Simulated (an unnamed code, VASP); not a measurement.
Two plane-wave programs on TiS2

```
Ti S
1.0
     3.35886    0.00000    0.00000
    -1.67943    2.90886    0.00000
     0.00000    0.00000    5.52428
Ti S
1 2
Direct
  0.00000 0.00000 0.00000
  0.33333 0.66667 0.25870
  0.66667 0.33333 0.74130
```

Alike in both runs: task relaxation of cell and atoms; functional PBE; k mesh 12 × 12 × 8; occupations gaussian, width 0.1 eV; no spin polarisation.

|  | VASP | unnamed code |
| --- | --- | --- |
| version | VASP 6.6.1 | unnamed code |
| potentials or method | VASP PAW PBE potentials, release 64 (Ti_sv, S) | scalar-relativistic, plane waves, PAW |
| plane-wave cutoff (eV) | 500 | 420 |
| valence electrons in the cell | 24 | 24 |

|  | VASP | unnamed code | unnamed code less VASP |
| --- | --- | --- | --- |
| gap on the k mesh at the Fermi level, each at its own relaxed structure (eV) | none | none | - |
| relaxed volume (Å³/atom) | 21.09 | 22.02 | +0.930 |
| relaxed length of the cell vector where the two differ most in proportion (Å) | 6.275 | 6.540 | +0.2651 |

A gap of «none» marks a metal or a gap that the smearing closes.

Noted on VASP's run: the volume moved by over 15 %.

Time and hardware:

|  | VASP | unnamed code |
| --- | --- | --- |
| wall time | not given | 94 s |
| run on | 1 core | 1 thread |
| processor | Intel Xeon Platinum 8375C (Ice Lake) | Arm Neoverse V1 |
| launch command | `mpirun -np 1 vasp_std > vasp.out` | `dft run input.yaml --threads 1 --pin off --max-ram 2560MiB --backend cpu --events-out ev --progress --plain --runs-dir out` |

Each time is that of a single run on a shared host, so it is rough. The unnamed code's time covers its whole relaxation, of 13 steps. The unnamed code was a development build. These times show the scale of the cost.
